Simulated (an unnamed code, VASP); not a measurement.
# One calculation of AlH3, two programs

POSCAR

```
AlH3
1.0
    5.3791188200      0.0000000000      0.0000000000
    0.0000000000      7.3403833200      0.0000000000
    0.0000000000      0.0000000000      5.7476738100
Al H
6 18
Direct
    0.7122223100      0.9143389000      0.0000000000
    0.2877776900      0.0856611000      0.0000000000
    0.2122223100      0.5856611000      0.5000000000
    0.5000000000      0.0000000000      0.5000000000
    0.7877776900      0.4143389000      0.5000000000
    0.0000000000      0.5000000000      0.0000000000
    0.2972226100      0.0840336000      0.2983515700
    0.5981936500      0.1379122400      0.0000000000
    0.3256605100      0.8008995400      0.5000000000
    0.7027773900      0.9159664000      0.2983515700
    0.1743394900      0.3008995400      0.0000000000
    0.0981936500      0.3620877600      0.5000000000
    0.2027773900      0.5840336000      0.2016484300
    0.9018063500      0.6379122400      0.5000000000
    0.6743394900      0.1991004600      0.5000000000
    0.0000000000      0.0000000000      0.0000000000
    0.4018063500      0.8620877600      0.0000000000
    0.8256605100      0.6991004600      0.0000000000
    0.7972226100      0.4159664000      0.2016484300
    0.2027773900      0.5840336000      0.7983515700
    0.7027773900      0.9159664000      0.7016484300
    0.7972226100      0.4159664000      0.7983515700
    0.2972226100      0.0840336000      0.7016484300
    0.5000000000      0.5000000000      0.5000000000
```

Contents of INCAR.step1:

```
SYSTEM = AlH3
ALGO = Normal ; EDIFF = 1E-4
ENCUT = 520 ; GGA = PE
ISMEAR = -1 ; LASPH = .True.
LCHARG = .False. ; LREAL = Auto
LWAVE = .True. ; NBANDS = 36
NELM = 80 ; PREC = Accurate
SIGMA = 0.02
```

The input INCAR.step2:

```
SYSTEM = AlH3
ALGO = Normal ; EDIFF = 1E-8
ENCUT = 520 ; ISIF = 2
ISMEAR = -1 ; ISTART = 1
LASPH = .True. ; LCHARG = .False.
LEFG = .True. ; LMIXTAU = .True.
LREAL = Auto ; LWAVE = .False.
METAGGA = R2SCAN ; NBANDS = 36
NELM = 80 ; PREC = Accurate
SIGMA = 0.02
```

The input KPOINTS:

```
k-points
0
Gamma
  5 4 5
  0 0 0
```

Input for the unnamed code:

```yaml
crystal:
  lattice:
    - [5.37911882, 0.0, 0.0]
    - [0.0, 7.34038332, 0.0]
    - [0.0, 0.0, 5.74767381]
  atoms:
    - { symbol: Al, position: [0.71222231, 0.9143389, 0.0] }
    - { symbol: Al, position: [0.28777769, 0.0856611, 0.0] }
    - { symbol: Al, position: [0.21222231, 0.5856611, 0.5] }
    - { symbol: Al, position: [0.5, 0.0, 0.5] }
    - { symbol: Al, position: [0.78777769, 0.4143389, 0.5] }
    - { symbol: Al, position: [0.0, 0.5, 0.0] }
    - { symbol: H, position: [0.29722261, 0.0840336, 0.29835157] }
    - { symbol: H, position: [0.59819365, 0.13791224, 0.0] }
    - { symbol: H, position: [0.32566051, 0.80089954, 0.5] }
    - { symbol: H, position: [0.70277739, 0.9159664, 0.29835157] }
    - { symbol: H, position: [0.17433949, 0.30089954, 0.0] }
    - { symbol: H, position: [0.09819365, 0.36208776, 0.5] }
    - { symbol: H, position: [0.20277739, 0.5840336, 0.20164843] }
    - { symbol: H, position: [0.90180635, 0.63791224, 0.5] }
    - { symbol: H, position: [0.67433949, 0.19910046, 0.5] }
    - { symbol: H, position: [0.0, 0.0, 0.0] }
    - { symbol: H, position: [0.40180635, 0.86208776, 0.0] }
    - { symbol: H, position: [0.82566051, 0.69910046, 0.0] }
    - { symbol: H, position: [0.79722261, 0.4159664, 0.20164843] }
    - { symbol: H, position: [0.20277739, 0.5840336, 0.79835157] }
    - { symbol: H, position: [0.70277739, 0.9159664, 0.70164843] }
    - { symbol: H, position: [0.79722261, 0.4159664, 0.79835157] }
    - { symbol: H, position: [0.29722261, 0.0840336, 0.70164843] }
    - { symbol: H, position: [0.5, 0.5, 0.5] }
kpoints:
  mp_grid: { grid: [5, 4, 5] }
scf:
  occupations: { method: fermi_dirac, width: 0.02 }
hamiltonian:
  xc: r2scan
  pseudopotentials: { kind: paw }
output:
  forces: true
  stress: true
  populations: true
  efg:
    quadrupole_moments_barn: { Al: 0.1466, H: 0.00285783 }
    contact_densities: true
```

Alike in both runs: task electric field gradients; functional r2SCAN; k mesh 5 × 4 × 5; occupations fermi-dirac, width 0.02 eV; no spin polarisation.

|  | VASP | unnamed code |
| --- | --- | --- |
| version | VASP 6.6.1 | unnamed code |
| potentials or method | VASP PAW PBE potentials, release 64 (Al, H) | plane-wave PAW, scalar-relativistic |
| plane-wave cutoff (eV) | 520 | 500 |
| valence electrons in the cell | 36 | 36 |

The unnamed code gave:

| Item | Value |
| --- | --- |
| gap on the k mesh at the Fermi level (eV) | 3.97 |
| pressure (GPa) | 0.2 |
| rms of the force components (eV/Å) | 0.008 |
| size of Vzz on the site where it differs most (V/Å²) | 8.2 |

**Question.** Estimate VASP's values.

**Answer.** gap on the k mesh at the Fermi level (eV): 3.97; pressure (GPa): -0.2; rms of the force components (eV/Å): 0.006; size of Vzz on the site where it differs most (V/Å²): 8.8.

VASP's potentials were made for PBE, not for r2SCAN. Atom by atom the forces differ by 0.003 eV/Å (rms over components).

How long it took:

|  | unnamed code | VASP |
| --- | --- | --- |
| wall time | 45 s | not given |
| run on | 1 thread | 1 core |
| processor | AMD EPYC 7R13 (Zen 3) | Intel Xeon Platinum 8259CL (Skylake/Cascade Lake) |
| launch command | `dft run input.yaml --threads 1 --pin off --max-ram 2560MiB --backend cpu --events-out ev --progress --plain --runs-dir out` | `mpirun -np 1 vasp_std > vasp.out` |

Each time is that of a single run on a shared host, so it is rough. A run may also have computed things that aren't shown. The unnamed code was a development build.
